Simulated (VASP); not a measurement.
Set up this calculation in VASP 6.6.1, as the native input.

* Task: single point
* Functional: PBE
* Potentials or basis: VASP PAW PBE potentials, release 64 (Pr, H, Ir)
* Cutoff: 600 eV
* k mesh: 6 × 6 × 6
* Occupations: gaussian, width 0.1 eV
* Spin: no spin polarisation
* Dipole correction: no
* Further INCAR settings: ALGO = Normal; EDIFF = 1e-06; NBANDS = 20

The structure of PrH2Ir lies in POSCAR:

```
PrH2Ir
1.0
   -2.5276258400      2.5276258400      2.5789272800
    2.5276258400     -2.5276258400      2.5789272800
    2.5276258400      2.5276258400     -2.5789272800
Pr H Ir
1 2 1
Direct
    0.5000000000      0.5000000000      0.0000000000
    0.7500000000      0.2500000000      0.5000000000
    0.2500000000      0.7500000000      0.5000000000
    0.0000000000      0.0000000000      0.0000000000
```

The cell was generated, and may not be a known phase.

The input as run:

INCAR

```
PREC = Accurate
ENCUT = 600
EDIFF = 1E-6
ISMEAR = 0
SIGMA = 0.1
LREAL = False
LASPH = True
NELM = 200
ALGO = Normal
ISIF = 2
LWAVE = False
LCHARG = True
GGA = PE
LELF = True
LVHAR = True
NBANDS = 20
GGA_COMPAT = False
LMAXMIX = 6
```

KPOINTS

```
regular mesh
0
Gamma
  6 6 6
```

Potentials or basis: VASP PAW PBE potentials, release 64 (Pr, H, Ir).

Command:

```sh
$ cat potpaw_PBE.64/Pr/POTCAR potpaw_PBE.64/H/POTCAR potpaw_PBE.64/Ir/POTCAR > POTCAR
$ mpirun -np 1 vasp_std > vasp.out
```

Results of the run:

The pressure is -14.4 GPa and the band gap on the k mesh is zero (bands 12 and 13 overlap by 0.12 eV).

Caveat: the stress differs along the axes, from -19 to -5 GPa; spin-orbit coupling is left out, which moves the levels of the heavy elements; semilocal functionals describe open f shells poorly, which spoils levels, moments and volumes.

Wall time 100 s on 1 thread of Intel Xeon 8481C (shared host), peak memory 0.25 GiB.
